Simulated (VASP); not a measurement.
Write the native input for VASP 6.6.1 that does the following.

* Task: single point
* Functional: PBEsol
* Dispersion: D3(BJ)
* Potentials or basis: VASP PAW PBE potentials, release 64 (Ga_d, Sb)
* Cutoff: 520 eV
* k mesh: 8 × 8 × 8
* Occupations: gaussian, width 0.05 eV
* Spin: no spin polarisation
* Dipole correction: no
* Further INCAR settings: ALGO = Normal; EDIFF = 1e-06; NBANDS = 16

The structure of GaSb lies in POSCAR:

```
GaSb
1.0
   -1.5976623250      2.6649694250      2.8849167500
    1.5542626750     -2.7083690750      2.9017032500
    1.5575373250      2.6850305750     -2.9250417500
Ga Sb
1 1
Direct
    0.0000000000      0.0000000000      0.0000000000
    0.5000000000      0.5000000000      0.0000000000
```

One way to write it, as run:

INCAR

```
  PREC = Accurate
  ENCUT = 520
  EDIFF = 1E-6
  ISMEAR = 0
  SIGMA = 0.05
  LREAL = False
  LASPH = True
  NELM = 80
  ALGO = Normal
  ISIF = 2
  LWAVE = False
  LCHARG = False
  GGA = PS
  IVDW = 12
  NBANDS = 16
```

KPOINTS

```
Automatic mesh
0
Gamma
  8 8 8
```

Potentials or basis: VASP PAW PBE potentials, release 64 (Ga_d, Sb).

Command:

```console
$ cat potpaw_PBE.64/Ga_d/POTCAR potpaw_PBE.64/Sb/POTCAR > POTCAR
$ mpirun -np 1 vasp_std > vasp.out
```

It gave:

| Property | Result |
| --- | --- |
| Pressure | -5.9 GPa |
| Band gap on the k mesh | zero (band 9 reaches 8.31 eV, above the bottom of band 10 at 4.01 eV) |
| Dispersion energy per atom | -0.381 eV |

Caveat: the PAW data sets were made with another functional, which shifts forces and pressure a little; spin-orbit coupling is left out, which moves the levels of the heavy elements; pairwise dispersion overbinds metals, which lowers pressure and volume.

Wall time 47 s on 1 thread of Intel(R) Xeon(R) 6975P-C (Granite Rapids) (shared host), peak memory 0.34 GiB.
